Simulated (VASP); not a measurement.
Here is a VASP 6.6.1 calculation.

Contents of INCAR:

```
  PREC = Accurate
  ENCUT = 500
  EDIFF = 1E-7
  ISMEAR = 0
  SIGMA = 0.1
  LREAL = F
  LASPH = T
  NELM = 120
  ALGO = Normal
  ISIF = 3
  LWAVE = F
  LCHARG = F
  GGA = PS
  IBRION = 2
  NSW = 100
  EDIFFG = -0.05
  GGA_COMPAT = F
  NELMIN = 4
```

KPOINTS

```
regular mesh
0
Gamma
  6 6 6
```

POSCAR

```
HCl
1.0
    0.0000000000      2.7375000000      2.7375000000
    2.7375000000      0.0000000000      2.7375000000
    2.7375000000      2.7375000000      0.0000000000
H Cl
1 1
Direct
    0.0000000000      0.0000000000      0.0000000000
    0.5000000000      0.5000000000      0.5000000000
```

Potentials or basis: VASP PAW PBE potentials, release 64 (H, Cl).

Launch:

```console
$ cat potpaw_PBE.64/H/POTCAR potpaw_PBE.64/Cl/POTCAR > POTCAR
$ mpirun -np 1 vasp_std > vasp.out
```

Q: What does it give for the relaxed volume?

A: 11.07 Å³/atom.

Q: What does it give for the band gap on the k mesh?

A: Zero (bands 4 and 5 overlap by 1.47 eV).

Step by step:
```
step  energy change (eV)  largest force (eV/Å)  pressure (GPa)  volume (Å³)
   1              0.0000                0.0000          -10.40        41.03
   2             -0.5056                0.0000          -11.21        33.62
   3             -0.6777                0.0000           31.09        16.84
   4             -1.0053                0.0000           -7.29        25.66
   5             -1.0758                0.0000            5.11        20.74
   6             -1.0960                0.0000           -0.90        22.44
   7             -1.0969                0.0000           -0.01        22.14
```

Caveat: the volume moved by over 15 % at a fixed basis, so the end points are rough; the PAW data sets were made with another functional, which shifts forces and pressure a little.

The PBEsol cell relaxation behind this (2 atoms in its input) needed 40 s (wall time) on one MPI rank of Intel Xeon 8481C. The host was shared with other jobs, which can slow a run.
